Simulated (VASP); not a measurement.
# HfC (P-1) in VASP: single point with PBEsol

Aim: the single point of HfC with PBEsol.

All numbers are computed with VASP 6.6.1; they aren't measurements. Logs are shortened: lines on timing, memory, paths and dates and some standing lists are left out, and cuts for length are marked.

### Step 1. The cell of the first run

The typed cell holds 4 atoms: a = 3.359 Å, b = 3.363 Å, c = 5.220 Å, α = 91.44°, β = 89.09°, γ = 119.65°.

### Step 2. Single point, PBEsol (strained and its atoms moved)

Contents of INCAR:

```
PREC = Accurate
ENCUT = 520
EDIFF = 1E-7
ISMEAR = 0
SIGMA = 0.1
LREAL = False
LASPH = True
NELM = 60
ALGO = Normal
ISIF = 2
LWAVE = False
LCHARG = False
GGA = PS
NBANDS = 22
```

Contents of KPOINTS:

```
Automatic mesh
0
Gamma
  12 12 8
```

Contents of POSCAR:

```
HfC
1.0
    3.3588783815      0.0092931676      0.0267763571
   -1.6713910714      2.9175155045     -0.0423382478
    0.0416737391     -0.0520271400      5.2196228205
Hf C
2 2
Direct
    0.6397793415      0.3444208599      0.7844991369
    0.3602206585      0.6555791401      0.2155008631
    0.0000000000      0.0000000000      0.0000000000
    0.0000000000      0.0000000000      0.5000000000
```

Potentials or basis: VASP PAW PBE potentials, release 64 (Hf_pv, C).

On the command line:

```
> cat potpaw_PBE.64/Hf_pv/POTCAR potpaw_PBE.64/C/POTCAR > POTCAR
> mpirun -np 1 vasp_std > vasp.out
```

OUTCAR:

```text
PREC = Accurate
   ENCUT = 520
   EDIFF = 1E-7
   ISMEAR = 0
   LREAL = False
   LASPH = True
   NELM = 60
   ISIF = 2
   GGA = PS

 ion  position               nearest neighbor table
   1  0.640  0.344  0.784-   3 2.18   3 2.21   3 2.36   4 2.39   4 2.45   4 2.50   2 2.80   2 3.06
                             2 3.09   2 3.47   2 3.56   2 3.63
   2  0.360  0.656  0.216-   3 2.18   3 2.21   3 2.36   4 2.39   4 2.45   4 2.50   1 2.80   1 3.06
                             1 3.09   1 3.47   1 3.56   1 3.63
   3  0.000  0.000  0.000-   1 2.18   2 2.18   1 2.21   2 2.21   1 2.36   2 2.36
   4  0.000  0.000  0.500-   1 2.39   2 2.39   1 2.45   2 2.45   1 2.50   2 2.50

  LATTYP: Found a triclinic cell.
 ALAT       =     3.3626235828
 B/A-ratio  =     1.0047127385
 C/A-ratio  =     1.5523737136
 COS(alpha) =     0.0092525972
 COS(beta)  =     0.0252054534
 COS(gamma) =     0.5034289447

  Lattice vectors:

 A1 = (  -1.6713910714,   2.9175155045,  -0.0423382478)
 A2 = (   1.6874873101,   2.9268086721,  -0.0155618907)
 A3 = (  -0.0416737391,   0.0520271400,  -5.2196228205)

Analysis of symmetry for initial positions (statically):
=====================================================================
 Subroutine PRICEL returns:
 Original cell was already a primitive cell.

 Routine SETGRP: Setting up the symmetry group for a
 triclinic supercell.

 Subroutine GETGRP returns: Found  2 space group operations
 (whereof  2 operations were pure point group operations)
 out of a pool of  2 trial point group operations.

The static configuration has the point symmetry S_2 .

Analysis of symmetry for dynamics (positions and initial velocities):
=====================================================================
 Subroutine PRICEL returns:
 Original cell was already a primitive cell.

 Routine SETGRP: Setting up the symmetry group for a
 triclinic supercell.

 Subroutine GETGRP returns: Found  2 space group operations
 (whereof  2 operations were pure point group operations)
 out of a pool of  2 trial point group operations.

The dynamic configuration has the point symmetry S_2 .

 Subroutine INISYM returns: Found  2 space group operations
 (whereof  2 operations are pure point group operations),
 and found     1 'primitive' translations

----------------------------------------------------------------------------------------

                                     Primitive cell

  volume of cell :      51.2228

  direct lattice vectors                    reciprocal lattice vectors
     3.358878381  0.009293168  0.026776357     0.297252695  0.170280802 -0.000675989
    -1.671391071  2.917515504 -0.042338248    -0.000974173  0.342248922  0.003419180
     0.041673739 -0.052027140  5.219622820    -0.001532791  0.001902574  0.191615926

  length of vectors
     3.358997963  3.362623583  5.220048459     0.342571414  0.342267388  0.191631502

  position of ions in fractional coordinates (direct lattice)
     0.639779342  0.344420860  0.784499137
     0.360220658  0.655579140  0.215500863
     0.000000000  0.000000000  0.000000000
     0.000000000  1.000000000  0.500000000

  ion indices of the primitive-cell ions
   primitive index   ion index
                 1           1
                 2           2
                 3           3
                 4           4

----------------------------------------------------------------------------------------

 KPOINTS: Automatic mesh

Automatic generation of k-mesh.
 Grid dimensions read from file:
 generate k-points for:   12   12    8

 Generating k-lattice:

  Cartesian coordinates                     Fractional coordinates (reciprocal lattice)
     0.024771058  0.014190067 -0.000056332     0.083333333 -0.000000000  0.000000000
    -0.000081181  0.028520744  0.000284932     0.000000000  0.083333333 -0.000000000
    -0.000191599  0.000237822  0.023951991     0.000000000  0.000000000  0.125000000

  Length of vectors
     0.028547618  0.028522282  0.023953938

  Shift w.r.t. Gamma in fractional coordinates (k-lattice)
     0.000000000  0.000000000  0.000000000

 Subroutine IBZKPT returns following result:
 ===========================================

 Found    580 irreducible k-points:

 Following reciprocal coordinates:
            Coordinates               Weight
  0.000000  0.000000  0.000000      1.000000
  0.083333 -0.000000  0.000000      2.000000
  0.166667 -0.000000 -0.000000      2.000000
  0.250000 -0.000000 -0.000000      2.000000
  0.333333  0.000000 -0.000000      2.000000
  0.416667 -0.000000 -0.000000      2.000000
[... 16 lines left out ...]
  0.250000  0.166667  0.000000      2.000000
  0.333333  0.166667 -0.000000      2.000000
 [... further k-points ...]
   k-points           NKPTS =    580   k-points in BZ     NKDIM =    580   number of bands    NBANDS=     22
   number of dos      NEDOS =    301   number of ions     NIONS =      4
   total plane-waves  NPLWV =  31360
   dimension x,y,z NGX =    28 NGY =   28 NGZ =   40
   dimension x,y,z NGXF=    56 NGYF=   56 NGZF=   80
   ions per type =               2   2
   NGX,Y,Z   is equivalent  to a cutoff of  13.86, 13.84, 12.74 a.u.
   NGXF,Y,Z  is equivalent  to a cutoff of  27.72, 27.69, 25.48 a.u.
 SYSTEM =  unknown system
   PREC   = accura    normal or accurate (medium, high low for compatibility)
   ISTART =      0    job   : 0-new  1-cont  2-samecut
   ICHARG =      2    charge: 1-file 2-atom 10-const
   ISPIN  =      1    spin polarized calculation?
   LNONCOLLINEAR =      F non collinear calculations
   LSORBIT =      F    spin-orbit coupling
   LASPH  =      T    aspherical Exc in radial PAW
   ENCUT  =  520.0 eV  38.22 Ry    6.18 a.u.   6.25  6.25  9.71*2*pi/ulx,y,z
   NELM   =     60;   NELMIN=  2; NELMDL= -5     # of ELM steps
   EDIFF  = 0.1E-06   stopping-criterion for ELM
   LREAL  =      F    real-space projection
   EDIFFG = 0.1E-05   stopping-criterion for IOM
   NSW    =      0    number of steps for IOM
   IBRION =     -1    ionic relax: 0-MD 1-quasi-New 2-CG
   NFREE  =      0    steps in history (QN), initial steepest desc. (CG)
   ISIF   =      2    stress and relaxation
   ISYM   =      2    0-nonsym 1-usesym 2-fastsym
   POTIM  = 0.5000    time-step for ionic-motion
   TEBEG  =    0.0;   TEEND  =   0.0 temperature during run
   PSTRESS=    0.0 pullay stress
   NELECT =      28.0000    total number of electrons
   NUPDOWN=      -1.0000    fix difference up-down
   EMIN   =  10.00;   EMAX   =-10.00  energy-range for DOS
   EFERMI =   0.00;   METHOD = LEGACY
   ISMEAR =     0;   SIGMA  =   0.10  broadening in eV -4-tet -1-fermi 0-gaus
   EFERMI_NEDOS =   21; number of points for ismear=-14 and -15
   IALGO  =     38    algorithm
   IMIX   =      4    mixing-type and parameters
     AMIX     =   0.40;   BMIX     =  1.00
     AMIX_MAG =   1.60;   BMIX_MAG =  1.00
  volume/ion in A,a.u.               =      12.81        86.42
  Fermi-wavevector in a.u.,A,eV,Ry     =   1.338565  2.529522 24.378341  1.791758
  Thomas-Fermi vector in A             =   2.467026
   LORBIT       =      0    0 simple, 1 ext, 2 COOP (PROOUT), +10 PAW based schemes
   GGA     = PS    functional components
   LHFCALC =     F    Hartree Fock is set to
   AEXX    =    0.0000 exact exchange contribution
   IVDW    =     0    specifies the selected vdW correction
   LEPSILON=     F    determine dielectric tensor
   LRPA    =     F    only Hartree local field effects (RPA)
 non-spin polarized calculation
 Gauss-broadening in eV      SIGMA  =   0.10
  energy-cutoff  :      520.00
  volume of cell :       51.22
 maximum number of plane-waves:      1396
 NGX is ok and might be reduce to    28

 number of electron      28.0000001 magnetization

 Free energy of the ion-electron system (eV)
  ---------------------------------------------------
  ext. energy  EPLUGINS =         0.00000000
  ---------------------------------------------------
  free energy    TOTEN  =       -42.28601808 eV

  energy without entropy =      -42.28239023  energy(sigma->0) =      -42.28420416

 E-fermi :   5.8945     XC(G=0): -12.2975

 val. band max:        5.8944999629   @ k =  -0.2500  -0.2500   0.2500
 cond. band min:       5.8987852846   @ k =   0.4167  -0.1667   0.2500
 fundamental gap:      0.0042853217
 Fermi energy:         5.8945236924

 k-point     1 :       0.0000    0.0000    0.0000
  band No.  band energies     occupation
      1     -24.6529      2.00000
      2     -24.0570      2.00000
      3     -23.9220      2.00000
      4     -23.8902      2.00000
      5     -23.8490      2.00000
      6     -23.6750      2.00000
[... 14 lines left out ...]
     21      10.3265      0.00000
     22      13.5636      0.00000

 k-point     2 :       0.0833   -0.0000    0.0000
  band No.  band energies     occupation
      1     -24.6427      2.00000
      2     -24.0728      2.00000
      3     -23.9669      2.00000
      4     -23.9031      2.00000
      5     -23.8500      2.00000
      6     -23.6763      2.00000
[... 14 lines left out ...]
     21      10.8735      0.00000
     22      13.2925      0.00000

 k-point     3 :       0.1667   -0.0000   -0.0000
  band No.  band energies     occupation
      1     -24.6158      2.00000
      2     -24.1345      2.00000
      3     -24.0453      2.00000
      4     -23.9491      2.00000
      5     -23.8613      2.00000
      6     -23.6828      2.00000
[... 14 lines left out ...]
     21      12.0301      0.00000
     22      12.7930      0.00000

 k-point     4 :       0.2500   -0.0000   -0.0000
  band No.  band energies     occupation
      1     -24.5827      2.00000
      2     -24.2558      2.00000
      3     -24.0966      2.00000
      4     -24.0135      2.00000
      5     -23.8790      2.00000
      6     -23.6978      2.00000
[... 14 lines left out ...]
     21      12.3125      0.00000
     22      12.7210      0.00000

 k-point     5 :       0.3333    0.0000   -0.0000
  band No.  band energies     occupation
      1     -24.5575      2.00000
      2     -24.3834      2.00000
      3     -24.1331      2.00000
      4     -24.0638      2.00000
      5     -23.8986      2.00000
      6     -23.7197      2.00000
[... 14 lines left out ...]
     21      12.3210      0.00000
     22      12.6637      0.00000

 k-point     6 :       0.4167   -0.0000   -0.0000
  band No.  band energies     occupation
      1     -24.5458      2.00000
      2     -24.4774      2.00000
      3     -24.1622      2.00000
      4     -24.0800      2.00000
      5     -23.9157      2.00000
      6     -23.7407      2.00000
[... 14 lines left out ...]
     21      12.1515      0.00000
     22      12.5516      0.00000

 k-point     7 :       0.5000   -0.0000   -0.0000
  band No.  band energies     occupation
      1     -24.5395      2.00000
      2     -24.5159      2.00000
      3     -24.1737      2.00000
      4     -24.0798      2.00000
      5     -23.9231      2.00000
      6     -23.7496      2.00000
[... 324 lines left out ...]
      6     -23.6867      2.00000
[... 14 lines left out ...]
     21      11.8975      0.00000
     22      12.6082      0.00000

 k-point    21 :       0.0833    0.1667   -0.0000
  band No.  band energies     occupation
      1     -24.5899      2.00000
      2     -24.2044      2.00000
      3     -24.0895      2.00000
      4     -23.9931      2.00000
      5     -23.8703      2.00000
      6     -23.6909      2.00000
[... 14 lines left out ...]
     21      12.0809      0.00000
     22      12.7381      0.00000

 k-point    22 :       0.1667    0.1667    0.0000
  band No.  band energies     occupation
      1     -24.5584      2.00000
      2     -24.2765      2.00000
      3     -24.1904      2.00000
      4     -24.0032      2.00000
      5     -23.9109      2.00000
      6     -23.7024      2.00000
[... 14 lines left out ...]
     21      12.0340      0.00000
     22      12.6232      0.00000

 k-point    23 :       0.2500    0.1667    0.0000
  band No.  band energies     occupation
      1     -24.5301      2.00000
      2     -24.3740      2.00000
      3     -24.2423      2.00000
      4     -24.0197      2.00000
      5     -23.9536      2.00000
      6     -23.7220      2.00000
[... 14 lines left out ...]
     21      12.2158      0.00000
     22      12.5706      0.00000

 k-point    24 :       0.3333    0.1667   -0.0000
  band No.  band energies     occupation
      1     -24.5157      2.00000
      2     -24.4555      2.00000
      3     -24.2511      2.00000
      4     -24.0483      2.00000
      5     -23.9685      2.00000
      6     -23.7468      2.00000
[... 14 lines left out ...]
     21      12.2805      0.00000
     22      12.8579      0.00000

 [... further k-points ...]
[... 5 lines left out ...]
  --------------------------------------------------------------------------------------
  -------------------------------------------------------------------------------------
  Total       -1.1306847     -0.9667624     -0.7484469      0.1125811      1.6099465     -3.2975204
  in kB      -35.3662031    -30.2389476    -23.4103506      3.5213745     50.3568271   -103.1417296
  external PRESSURE =     -29.6718338 kB  Pullay stress =       0.0000000 kB

 VOLUME and BASIS-vectors are now :
 -----------------------------------------------------------------------------
  energy-cutoff  :      520.00
  volume of cell :       51.22
      direct lattice vectors                 reciprocal lattice vectors
     3.358878381  0.009293168  0.026776357     0.297252695  0.170280802 -0.000675989
    -1.671391071  2.917515504 -0.042338248    -0.000974173  0.342248922  0.003419180
     0.041673739 -0.052027140  5.219622820    -0.001532791  0.001902574  0.191615926

 POSITION                                       TOTAL-FORCE (eV/Angst)
 -----------------------------------------------------------------------------------
      1.60597      0.96998      4.09734         2.039837     -0.813976     -5.804946
      0.12319      1.90480      1.10672        -2.039837      0.813976      5.804946
      0.00000      0.00000      0.00000        -0.000000      0.000000     -0.000000
      0.02084     -0.02601      2.60981         0.000000     -0.000000      0.000000
 -----------------------------------------------------------------------------------
    total drift:                               -0.000000      0.000000      0.000000

  FREE ENERGIE OF THE ION-ELECTRON SYSTEM (eV)
  ---------------------------------------------------
  free  energy   TOTEN  =       -42.2860180836 eV

  energy  without entropy=      -42.2823902276  energy(sigma->0) =      -42.28420416
```

Run time: 8.1 min. Hardware: 1 thread of Intel Xeon Platinum 8488C (Sapphire Rapids), shared host; peak memory 0.63 GiB.

What came out:

```yaml
Free_energy: -42.2860 eV
Pressure: -3.0 GPa
Largest_force: 6.207 eV/Å
Band_gap_on_the_k_mesh: zero (bands 14 and 15 overlap by 1.07 eV)
```

Forces in eV/Å, atoms in the order of the input:
```
Hf   2.040 -0.814 -5.805
Hf  -2.040  0.814  5.805
C    0.000  0.000  0.000
C    0.000  0.000  0.000
```

Levels at points of the mesh, in eV from the Fermi level:
| k point | band 10 | band 11 | band 12 | band 13 | band 14 | band 15 | band 16 | band 17 | band 18 | band 19 |
| --- | --- | --- | --- | --- | --- | --- | --- | --- | --- | --- |
| (0.00, 0.00, 0.00) | -3.67 | -3.53 | -0.84 | 0.04 | 0.62 | 0.81 | 1.70 | 1.75 | 2.38 | 3.04 |
| (0.50, 0.00, 0.00) | -3.81 | -3.19 | -2.61 | -1.83 | -0.73 | 1.34 | 3.92 | 4.48 | 4.74 | 5.20 |
| (0.00, 0.50, 0.00) | -3.91 | -3.21 | -2.69 | -1.75 | -0.79 | 1.47 | 4.05 | 4.15 | 4.76 | 5.26 |
| (0.50, 0.50, 0.00) | -4.03 | -3.79 | -3.10 | -1.46 | -0.80 | 1.53 | 3.88 | 4.37 | 5.12 | 5.41 |
| (0.00, 0.00, 0.50) | -3.75 | -3.35 | -1.80 | -1.69 | -1.47 | 2.82 | 3.04 | 3.97 | 3.98 | 4.31 |
| (0.50, 0.00, 0.50) | -3.74 | -3.04 | -2.79 | -2.28 | -1.23 | 0.24 | 2.22 | 3.73 | 4.74 | 4.85 |
| (0.00, 0.50, 0.50) | -3.80 | -3.11 | -2.77 | -2.28 | -1.33 | 0.49 | 2.27 | 3.71 | 4.77 | 4.83 |
| (0.50, 0.50, 0.50) | -3.93 | -3.36 | -2.85 | -2.36 | -1.46 | 0.63 | 2.80 | 4.12 | 4.54 | 5.35 |

Caveat: the cell differs from its parent crystal (strained and its atoms moved); the PAW data sets were made with another functional, which shifts forces and pressure a little; spin-orbit coupling is left out, which moves the levels of the heavy elements.
